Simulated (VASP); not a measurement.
# GaAs in VASP: further runs

GaAs is run at these levels: r2SCAN; tasks: single point.

Everything below comes from runs of VASP 6.6.1. Logs are shortened: lines on timing, memory, paths and dates and some standing lists are left out, and cuts for length are marked.

**The experiment to reproduce.**

“Evidence of valence band perturbations in GaAsN/GaAs(001): A combined variable-angle spectroscopic ellipsometry and modulated photoreflectance investigation”, 2008, arxiv:0805.2212 reports, for a bulk crystal of GaAs at 300 K: band gap 1.412 ± 0.01 eV (direct).

How close the calculation comes is told below.

## (1) The cell of the first run

It takes space group R3m (No. 160, trigonal). Conventional cell: a = 3.997 Å, b = 3.997 Å, c = 9.864 Å, α = 90.00°, β = 90.00°, γ = 120.00°. Within 3.2 Å of Ga (site symmetry 3m) lie 4 As at 2.45 to 2.46 Å. Within 3.2 Å of As (site symmetry 3m) lie 4 Ga at 2.45 to 2.46 Å.

## (2) Single point, r2SCAN (equal xy, yz and zx engineering shears of +0.5 %)

File POSCAR:

```
GaAs
1.0
    0.0141667853      2.8404404494      2.8404404494
    2.8404404494      0.0141667853      2.8404404494
    2.8404404494      2.8404404494      0.0141667853
Ga As
1 1
Direct
   -0.0003199670     -0.0003199670     -0.0003199670
    0.7503199670      0.7503199670      0.7503199670
```

File INCAR.step1:

```
SYSTEM = GaAs
  PREC = Accurate
  ENCUT = 550
  ISMEAR = 0
  SIGMA = 0.01
  LREAL = .FALSE.
  LASPH = .TRUE.
  NELM = 120
  NBANDS = 16
  GGA = PE
  ALGO = Normal
  EDIFF = 1E-5
  LWAVE = .TRUE.
  LCHARG = .FALSE.
  GGA_COMPAT = .FALSE.
```

File INCAR.step2:

```
SYSTEM = GaAs
  PREC = Accurate
  ENCUT = 550
  EDIFF = 1E-6
  ISMEAR = 0
  SIGMA = 0.01
  LREAL = .FALSE.
  LASPH = .TRUE.
  NELM = 120
  ALGO = Normal
  ISIF = 2
  LWAVE = .FALSE.
  LCHARG = .TRUE.
  METAGGA = R2SCAN
  LMIXTAU = .TRUE.
  LELF = .TRUE.
  LVHAR = .TRUE.
  NBANDS = 16
  ISTART = 1
  GGA_COMPAT = .FALSE.
```

File KPOINTS:

```
regular mesh
0
G
  8 8 8
  0 0 0
```

Potentials or basis: VASP PAW PBE potentials, release 64 (Ga_d, As).

Launch:

```bash
$ cat potpaw_PBE.64/Ga_d/POTCAR potpaw_PBE.64/As/POTCAR > POTCAR
$ cp INCAR.step1 INCAR
$ mpirun -np 1 vasp_std > vasp.out
$ cp INCAR.step2 INCAR
$ mpirun -np 1 vasp_std > vasp.out
```

OUTCAR:

```text
SYSTEM = GaAs
   PREC = Accurate
   ENCUT = 550
   EDIFF = 1E-6
   ISMEAR = 0
   LREAL = .FALSE.
   LASPH = .TRUE.
   NELM = 120
   ISIF = 2
   METAGGA = R2SCAN
   ISTART = 1

 ion  position               nearest neighbor table
   1  1.000  1.000  1.000-   2 2.45   2 2.45   2 2.45   2 2.46
   2  0.750  0.750  0.750-   1 2.45   1 2.45   1 2.45   1 2.46

  LATTYP: Found a trigonal (rhomboedric) cell.
 ALAT       =     4.0170143877
 COS(alpha) =     0.5049812504

  Lattice vectors:

 A1 = (   0.0141667853,   2.8404404494,   2.8404404494)
 A2 = (   2.8404404494,   0.0141667853,   2.8404404494)
 A3 = (   2.8404404494,   2.8404404494,   0.0141667853)

Analysis of symmetry for initial positions (statically):
=====================================================================
 Subroutine PRICEL returns:
 Original cell was already a primitive cell.

 Routine SETGRP: Setting up the symmetry group for a
 trigonal (rhombohedral) supercell.

 Subroutine GETGRP returns: Found  6 space group operations
 (whereof  6 operations were pure point group operations)
 out of a pool of 12 trial point group operations.

The static configuration has the point symmetry C_3v.

Analysis of symmetry for dynamics (positions and initial velocities):
=====================================================================
 Subroutine PRICEL returns:
 Original cell was already a primitive cell.

 Routine SETGRP: Setting up the symmetry group for a
 trigonal (rhombohedral) supercell.

 Subroutine GETGRP returns: Found  6 space group operations
 (whereof  6 operations were pure point group operations)
 out of a pool of 12 trial point group operations.

The dynamic configuration has the point symmetry C_3v.

 Subroutine INISYM returns: Found  6 space group operations
 (whereof  6 operations are pure point group operations),
 and found     1 'primitive' translations

----------------------------------------------------------------------------------------

                                     Primitive cell

  volume of cell :      45.4910

  direct lattice vectors                    reciprocal lattice vectors
     0.014166785  2.840440449  2.840440449    -0.177351467  0.176471311  0.176471311
     2.840440449  0.014166785  2.840440449     0.176471311 -0.177351467  0.176471311
     2.840440449  2.840440449  0.014166785     0.176471311  0.176471311 -0.177351467

  length of vectors
     4.017014388  4.017014388  4.017014388     0.306166279  0.306166279  0.306166279

  position of ions in fractional coordinates (direct lattice)
     0.999680033  0.999680033  0.999680033
     0.750319967  0.750319967  0.750319967
[... 79 lines left out ...]
   EDIFFG = 0.1E-04   stopping-criterion for IOM
   NSW    =      0    number of steps for IOM
   IBRION =     -1    ionic relax: 0-MD 1-quasi-New 2-CG
   NFREE  =      0    steps in history (QN), initial steepest desc. (CG)
   ISIF   =      2    stress and relaxation
   ISYM   =      2    0-nonsym 1-usesym 2-fastsym
   POTIM  = 0.5000    time-step for ionic-motion
   TEBEG  =    0.0;   TEEND  =   0.0 temperature during run
   PSTRESS=    0.0 pullay stress
   NELECT =      18.0000    total number of electrons
   NUPDOWN=      -1.0000    fix difference up-down
   EMIN   =  10.00;   EMAX   =-10.00  energy-range for DOS
   EFERMI =   0.00;   METHOD = LEGACY
   ISMEAR =     0;   SIGMA  =   0.01  broadening in eV -4-tet -1-fermi 0-gaus
   EFERMI_NEDOS =   21; number of points for ismear=-14 and -15
   IALGO  =     38    algorithm
   IMIX   =      4    mixing-type and parameters
     AMIX     =   0.40;   BMIX     =  1.00
     AMIX_MAG =   1.60;   BMIX_MAG =  1.00
  volume/ion in A,a.u.               =      22.75       153.49
  Fermi-wavevector in a.u.,A,eV,Ry     =   1.201869  2.271203 19.653462  1.444489
  Thomas-Fermi vector in A             =   2.337666
   LORBIT       =      0    0 simple, 1 ext, 2 COOP (PROOUT), +10 PAW based schemes
   METAGGA = R2SCAN    functional components
   LHFCALC =     F    Hartree Fock is set to
   AEXX    =    0.0000 exact exchange contribution
   IVDW    =     0    specifies the selected vdW correction
   LEPSILON=     F    determine dielectric tensor
   LRPA    =     F    only Hartree local field effects (RPA)
 non-spin polarized calculation
 Gauss-broadening in eV      SIGMA  =   0.01
  energy-cutoff  :      550.00
  volume of cell :       45.49
 maximum number of plane-waves:      1363
   NGX = 15   NGY = 15   NGZ = 15

 number of electron      18.0000010 magnetization

 Free energy of the ion-electron system (eV)
  ---------------------------------------------------
  ext. energy  EPLUGINS =         0.00000000
  ---------------------------------------------------
  free energy    TOTEN  =       -27.05255036 eV

  energy without entropy =      -27.05255036  energy(sigma->0) =      -27.05255036

 E-fermi :   3.7106     XC(G=0): -10.2222

 val. band max:        3.6341430628   @ k =   0.0000   0.0000   0.0000
 cond. band min:       4.5538194383   @ k =   0.0000   0.0000   0.0000
 fundamental gap:      0.9196763755
 Fermi energy:         3.7105511733

 k-point     1 :       0.0000    0.0000    0.0000
  band No.  band energies     occupation
      1     -11.6100      2.00000
      2     -11.6100      2.00000
      3     -11.6097      2.00000
      4     -11.5219      2.00000
      5     -11.5219      2.00000
      6      -9.5448      2.00000
[... 433 lines left out ...]
      3     -11.5906      2.00000
      4     -11.5238      2.00000
      5     -11.5198      2.00000
      6      -8.4478      2.00000
[... 8 lines left out ...]
     15      13.9369      0.00000
     16      15.2680      0.00000

 [... further k-points ...]

------------------------ aborting loop because EDIFF is reached ----------------------------------------

  FORCE on cell =-STRESS in cart. coord.  units (eV):
  Direction    XX          YY          ZZ          XY          YZ          ZX
  --------------------------------------------------------------------------------------
  -------------------------------------------------------------------------------------
  Total        0.0286002      0.0286002      0.0286002     -0.0858491     -0.0858491     -0.0858491
  in kB        1.0072895      1.0072895      1.0072895     -3.0235733     -3.0235733     -3.0235733
  external PRESSURE =       1.0072895 kB  Pullay stress =       0.0000000 kB

 VOLUME and BASIS-vectors are now :
 -----------------------------------------------------------------------------
  energy-cutoff  :      550.00
  volume of cell :       45.49
      direct lattice vectors                 reciprocal lattice vectors
     0.014166785  2.840440449  2.840440449    -0.177351467  0.176471311  0.176471311
     2.840440449  0.014166785  2.840440449     0.176471311 -0.177351467  0.176471311
     2.840440449  2.840440449  0.014166785     0.176471311  0.176471311 -0.177351467

 POSITION                                       TOTAL-FORCE (eV/Angst)
 -----------------------------------------------------------------------------------
      5.69323      5.69323      5.69323         0.000294      0.000294      0.000294
      4.27311      4.27311      4.27311        -0.000294     -0.000294     -0.000294
 -----------------------------------------------------------------------------------
    total drift:                                0.000964      0.000964      0.000964

  FREE ENERGIE OF THE ION-ELECTRON SYSTEM (eV)
  ---------------------------------------------------
  free  energy   TOTEN  =       -27.0525503630 eV

  energy  without entropy=      -27.0525503630  energy(sigma->0) =      -27.05255036
```

Wall time 2.7 min (1 thread of Intel Xeon (Emerald Rapids), shared host); peak memory 0.22 GiB.

Results:

```yaml
Free_energy: -27.0526 eV
Pressure: 0.1 GPa
Band_gap_on_the_k_mesh: 0.92 eV
```

Caveat: the cell differs from its parent crystal (equal xy, yz and zx engineering shears of +0.5 %); the PAW data sets were made with another functional, which shifts forces and pressure a little. A k mesh can miss the band edges.

## (3) Single point, r2SCAN (equal xy, yz and zx engineering shears of -0.5 %)

File POSCAR:

```
GaAs
1.0
   -0.0141667853      2.8262736641      2.8262736641
    2.8262736641     -0.0141667853      2.8262736641
    2.8262736641      2.8262736641     -0.0141667853
Ga As
1 1
Direct
    0.0003304038      0.0003304038      0.0003304038
    0.7496695962      0.7496695962      0.7496695962
```

File INCAR.step1:

```
SYSTEM = GaAs
ALGO = Normal
EDIFF = 1E-5
ENCUT = 550
GGA = PE
GGA_COMPAT = .False.
ISMEAR = 0
LASPH = .True.
LCHARG = .False.
LREAL = .False.
LWAVE = .True.
NBANDS = 16
NELM = 120
PREC = Accurate
SIGMA = 0.01
```

File INCAR.step2:

```
SYSTEM = GaAs
ALGO = Normal
EDIFF = 1E-6
ENCUT = 550
GGA_COMPAT = .False.
ISIF = 2
ISMEAR = 0
ISTART = 1
LASPH = .True.
LCHARG = .False.
LMIXTAU = .True.
LREAL = .False.
LWAVE = .False.
METAGGA = R2SCAN
NBANDS = 16
NELM = 120
PREC = Accurate
SIGMA = 0.01
```

File KPOINTS:

```
k-points
0
Gamma
  8 8 8
  0 0 0
```

Potentials or basis: VASP PAW PBE potentials, release 64 (Ga_d, As).

Launch:

```bash
$ cat potpaw_PBE.64/Ga_d/POTCAR potpaw_PBE.64/As/POTCAR > POTCAR
$ cp INCAR.step1 INCAR
$ mpirun -np 1 vasp_std > vasp.out
$ cp INCAR.step2 INCAR
$ mpirun -np 1 vasp_std > vasp.out
```

OUTCAR:

```text
SYSTEM = GaAs
   EDIFF = 1E-6
   ENCUT = 550
   ISIF = 2
   ISMEAR = 0
   ISTART = 1
   LASPH = .True.
   LREAL = .False.
   METAGGA = R2SCAN
   NELM = 120
   PREC = Accurate

 ion  position               nearest neighbor table
   1  0.000  0.000  0.000-   2 2.45   2 2.46   2 2.46   2 2.46
   2  0.750  0.750  0.750-   1 2.45   1 2.46   1 2.46   1 2.46

  LATTYP: Found a trigonal (rhomboedric) cell.
 ALAT       =     3.9969796530
 COS(alpha) =     0.4949812503

  Lattice vectors:

 A1 = (  -0.0141667853,   2.8262736641,   2.8262736641)
 A2 = (   2.8262736641,  -0.0141667853,   2.8262736641)
 A3 = (   2.8262736641,   2.8262736641,  -0.0141667853)

Analysis of symmetry for initial positions (statically):
=====================================================================
 Subroutine PRICEL returns:
 Original cell was already a primitive cell.

 Routine SETGRP: Setting up the symmetry group for a
 trigonal (rhombohedral) supercell.

 Subroutine GETGRP returns: Found  6 space group operations
 (whereof  6 operations were pure point group operations)
 out of a pool of 12 trial point group operations.

The static configuration has the point symmetry C_3v.

Analysis of symmetry for dynamics (positions and initial velocities):
[... 160 lines left out ...]

 val. band max:        3.6524121327   @ k =   0.0000   0.0000   0.0000
 cond. band min:       4.5539461787   @ k =   0.0000   0.0000   0.0000
 fundamental gap:      0.9015340460
 Fermi energy:         3.7109599356

 k-point     1 :       0.0000    0.0000    0.0000
  band No.  band energies     occupation
      1     -11.6102      2.00000
      2     -11.6098      2.00000
      3     -11.6098      2.00000
      4     -11.5219      2.00000
      5     -11.5219      2.00000
      6      -9.5448      2.00000
[... 433 lines left out ...]
      3     -11.5908      2.00000
      4     -11.5244      2.00000
      5     -11.5193      2.00000
      6      -8.4448      2.00000
[... 8 lines left out ...]
     15      14.0576      0.00000
     16      15.3676      0.00000

 [... further k-points ...]

------------------------ aborting loop because EDIFF is reached ----------------------------------------

  FORCE on cell =-STRESS in cart. coord.  units (eV):
  Direction    XX          YY          ZZ          XY          YZ          ZX
  --------------------------------------------------------------------------------------
  -------------------------------------------------------------------------------------
  Total        0.0291896      0.0291896      0.0291896      0.0843170      0.0843170      0.0843170
  in kB        1.0280459      1.0280459      1.0280459      2.9696153      2.9696153      2.9696153
  external PRESSURE =       1.0280459 kB  Pullay stress =       0.0000000 kB

 VOLUME and BASIS-vectors are now :
 -----------------------------------------------------------------------------
  energy-cutoff  :      550.00
  volume of cell :       45.49
      direct lattice vectors                 reciprocal lattice vectors
    -0.014166785  2.826273664  2.826273664    -0.175586754  0.176471322  0.176471322
     2.826273664 -0.014166785  2.826273664     0.176471322 -0.175586754  0.176471322
     2.826273664  2.826273664 -0.014166785     0.176471322  0.176471322 -0.175586754

 POSITION                                       TOTAL-FORCE (eV/Angst)
 -----------------------------------------------------------------------------------
      0.00186      0.00186      0.00186         0.000709      0.000709      0.000709
      4.22692      4.22692      4.22692        -0.000709     -0.000709     -0.000709
 -----------------------------------------------------------------------------------
    total drift:                                0.000879      0.000879      0.000879

  FREE ENERGIE OF THE ION-ELECTRON SYSTEM (eV)
  ---------------------------------------------------
  free  energy   TOTEN  =       -27.0525809207 eV

  energy  without entropy=      -27.0525809207  energy(sigma->0) =      -27.05258092
```

Run time: 3.2 min. Hardware: 1 thread of Intel Xeon 8481C, shared host; peak memory 0.22 GiB.

What came out:

```yaml
Free_energy: -27.0526 eV
Pressure: 0.1 GPa
Band_gap_on_the_k_mesh: 0.90 eV
```

Caveat: the cell differs from its parent crystal (equal xy, yz and zx engineering shears of -0.5 %); the PAW data sets were made with another functional, which shifts forces and pressure a little. A k mesh can miss the band edges.

## (4) Single point, r2SCAN

File POSCAR:

```
GaAs
1.0
    0.0000000000      2.8333570567      2.8333570567
    2.8333570567      0.0000000000      2.8333570567
    2.8333570567      2.8333570567      0.0000000000
Ga As
1 1
Direct
    0.0000000000      0.0000000000      0.0000000000
    0.7500000000      0.7500000000      0.7500000000
```

File INCAR.step1:

```
SYSTEM = GaAs
ALGO = Normal ; EDIFF = 1E-5
ENCUT = 550 ; GGA = PE
GGA_COMPAT = .False. ; ISMEAR = 0
LASPH = .True. ; LCHARG = .False.
LREAL = .False. ; LWAVE = .True.
NBANDS = 16 ; NELM = 120
PREC = Accurate ; SIGMA = 0.01
```

File INCAR.step2:

```
SYSTEM = GaAs
ALGO = Normal ; EDIFF = 1E-6
ENCUT = 550 ; GGA_COMPAT = .False.
ISIF = 2 ; ISMEAR = 0
ISTART = 1 ; LASPH = .True.
LCHARG = .False. ; LMIXTAU = .True.
LREAL = .False. ; LWAVE = .False.
METAGGA = R2SCAN ; NBANDS = 16
NELM = 120 ; PREC = Accurate
SIGMA = 0.01
```

KPOINTS is that of step 3.

Launch:

```bash
$ cat potpaw_PBE.64/Ga_d/POTCAR potpaw_PBE.64/As/POTCAR > POTCAR
$ cp INCAR.step1 INCAR
$ mpirun -np 1 vasp_std > vasp.out
$ cp INCAR.step2 INCAR
$ mpirun -np 1 vasp_std > vasp.out
```

Run time: 62 s. Hardware: 1 thread of Intel Xeon 8481C, shared host; peak memory 0.19 GiB.

It converged, with:

| Item | Value |
| --- | --- |
| Free energy | -27.0532 eV |
| Pressure | 0.1 GPa |
| Band gap on the k mesh | 0.94 eV |

Levels at points of the mesh, in eV from the valence-band top:
| k point | band 5 | band 6 | band 7 | band 8 | band 9 | band 10 | band 11 | band 12 | band 13 | band 14 |
| --- | --- | --- | --- | --- | --- | --- | --- | --- | --- | --- |
| (0.00, 0.00, 0.00) | -15.14 | -13.16 | 0.00 | 0.00 | 0.00 | 0.94 | 4.04 | 4.04 | 4.04 | 8.22 |
| (0.50, 0.00, 0.00) | -15.13 | -11.33 | -6.78 | -1.17 | -1.17 | 1.34 | 4.98 | 4.98 | 8.28 | 11.09 |
| (0.50, 0.50, 0.00) | -15.12 | -10.56 | -6.96 | -2.75 | -2.75 | 1.77 | 1.95 | 10.81 | 10.81 | 11.69 |

Caveat: the PAW data sets were made with another functional, which shifts forces and pressure a little.

## (5) Summary

```csv
cell,gap on the mesh (eV),pressure (GPa)
"a = 4.017 Å, angles 59.7°, 2 atoms, atomic positions A",0.92,0.1
"a = 3.997 Å, angles 60.3°, 2 atoms, atomic positions B",0.90,0.1
"a = 4.007 Å, angles 60.0°, 2 atoms, atomic positions C",0.94,0.1
```

Alike in all rows: task single point; level r2SCAN; potentials or basis VASP PAW PBE potentials, release 64 (Ga_d, As); no spin polarisation; k mesh 8 × 8 × 8; cutoff (eV) 550; smearing gaussian 0.01 eV.

Caveats: the PAW data sets were made with another functional, which shifts forces and pressure a little.

Total energies depend on the potentials used, so only differences within one code and one set of settings carry meaning.

## (6) Against experiment

Step 4. Against the measured gap of GaAs, 1.412 eV (direct; 300 K; “Evidence of valence band perturbations in GaAsN/GaAs(001): A combined variable-angle spectroscopic ellipsometry and modulated photoreflectance investigation”, 2008, arxiv:0805.2212), the calculated 0.94 eV is off by -0.47 eV. 3 values of this kind are on record (1.412 to 1.51 eV); this one was drawn at random among those near their median, those with a stated uncertainty first. Spin-orbit coupling on As, Ga is left out. The value is that of r2SCAN on a finite k mesh, which can miss the band edges, without temperature or zero-point motion.
